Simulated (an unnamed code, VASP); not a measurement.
**Two plane-wave programs on MgO**

```
Mg O
1.0
     3.12400    0.00000    0.00000
    -1.56200    2.70546    0.00000
     0.00000    0.00000   28.00000
Mg O
1 1
Direct
  0.33333 0.66667 0.50000
  0.66667 0.33333 0.50000
```

Alike in both runs: task single point; functional LDA; k mesh 9 × 9 × 1; occupations gaussian, width 0.02 eV; no spin polarisation.

|  | VASP | unnamed code |
| --- | --- | --- |
| version | VASP 6.6.1 | unnamed code |
| potentials or method | VASP PAW LDA potentials, release 64 (Mg, O), cutoff 520 eV | scalar-relativistic, plane waves, PAW |
| valence electrons in the cell | 8 | 16 |

|  | VASP | unnamed code | unnamed code less VASP |
| --- | --- | --- | --- |
| gap on the k mesh at the Fermi level (eV) | 3.80 | 3.80 | +0.003 |
| least direct gap on the mesh (eV) | 4.00 | 3.99 | -0.003 |

LDA's correlation is that of Perdew and Zunger in VASP and of Perdew and Wang (1992) in the unnamed code. VASP's potentials hold 8 valence electrons a cell and the unnamed code's 16, so a difference there can come from the potentials and not from the codes.

Run times:

- unnamed code: 0.58 s of wall time on 4 threads of an Intel Xeon 6975P-C (Granite Rapids), started by `dft run input.yaml --threads 4 --pin off --max-ram 12288MiB --backend cpu --events-out ev --progress --plain --runs-dir out`.

Each time is that of a single run on a shared host, so it is rough. A time includes anything else that the run computed. The unnamed code was a development build. These times show the scale of the cost.
